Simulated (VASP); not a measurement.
Input of a VASP 6.6.1 run:

INCAR

```
SYSTEM = AcSb
ALGO     = Fast           ! electronic algorithm
EDIFF    = 1E-6           ! SCF threshold, eV
ENCUT    = 520            ! plane-wave cutoff, eV
GGA      = PE             ! functional
ISIF     = 2              ! what is computed and relaxed
ISMEAR   = 0              ! smearing method
LASPH    = .TRUE.         ! aspherical terms in the spheres
LCHARG   = .FALSE.        ! write CHGCAR
LREAL    = .FALSE.        ! projectors in reciprocal space
LWAVE    = .FALSE.        ! write WAVECAR
NBANDS   = 15             ! bands
NELM     = 100            ! most SCF steps
PREC     = Accurate       ! precision mode
SIGMA    = 0.05           ! smearing width, eV
```

The input KPOINTS:

```
k-points
0
G
  8 8 8
  0 0 0
```

File POSCAR:

```
AcSb
1.0
    0.0000000000      3.7754431011      3.7754431011
    3.7754431011      0.0000000000      3.7754431011
    3.7754431011      3.7754431011      0.0000000000
Ac Sb
1 1
Direct
    0.0000000000      0.0000000000      0.0000000000
    0.2500000000      0.2500000000      0.2500000000
```

Potentials or basis: VASP PAW PBE potentials, release 64 (Ac, Sb).

Command:

```bash
$ cat potpaw_PBE.64/Ac/POTCAR potpaw_PBE.64/Sb/POTCAR > POTCAR
$ mpirun -np 1 vasp_std > vasp.out
```

Task: Predict the pressure.

Result: -0.3 GPa.

Task: Estimate the band gap on the k mesh.

Result: 1.36 eV.

Caveat: spin-orbit coupling is left out, which moves the levels of the heavy elements. A k mesh can miss the band edges.

Run time: the PBE single point behind this (2 atoms in its input) needed 64 s of wall time on one MPI rank of Intel Xeon Platinum 8488C (Sapphire Rapids). The host was shared with other jobs.
